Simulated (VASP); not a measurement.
A run of VASP 6.6.1 is set up as follows.

INCAR

```
PREC = Accurate
ENCUT = 500
EDIFF = 1E-6
ISMEAR = 0
SIGMA = 0.03
LREAL = F
LASPH = T
NELM = 120
ALGO = Normal
ISIF = 2
LWAVE = F
LCHARG = T
GGA = CA
LELF = T
LVHAR = T
NBANDS = 26
GGA_COMPAT = F
```

KPOINTS

```
regular mesh
0
Gamma
  8 8 5
```

Contents of POSCAR:

```
CdS
1.0
    4.1111839979      0.0000000000      0.0000000000
   -2.0555919990      3.5603897818      0.0000000000
    0.0000000000      0.0000000000      6.7130000000
Cd S
2 2
Direct
    0.3333333333      0.6666666667      0.0006426659
    0.6666666667      0.3333333333      0.5006426659
    0.3333333333      0.6666666667      0.3763573341
    0.6666666667      0.3333333333      0.8763573341
```

Potentials or basis: VASP PAW LDA potentials, release 64 (Cd, S).

Command:

```console
$ cat potpaw_LDA.64/Cd/POTCAR potpaw_LDA.64/S/POTCAR > POTCAR
$ mpirun -np 1 vasp_std > vasp.out
```

Predict the band gap on the k mesh.

0.98 eV.

What does it give for the pressure?

-1.4 GPa.

Stress tensor (GPa, compression positive):
```
-1.36  0.00  0.00
 0.00 -1.36  0.00
 0.00  0.00 -1.49
```

The LDA single point behind this (4 atoms in its input) took 1.9 min (wall time) on one MPI rank of Intel Xeon (Emerald Rapids). The host was shared, so the time is rough.
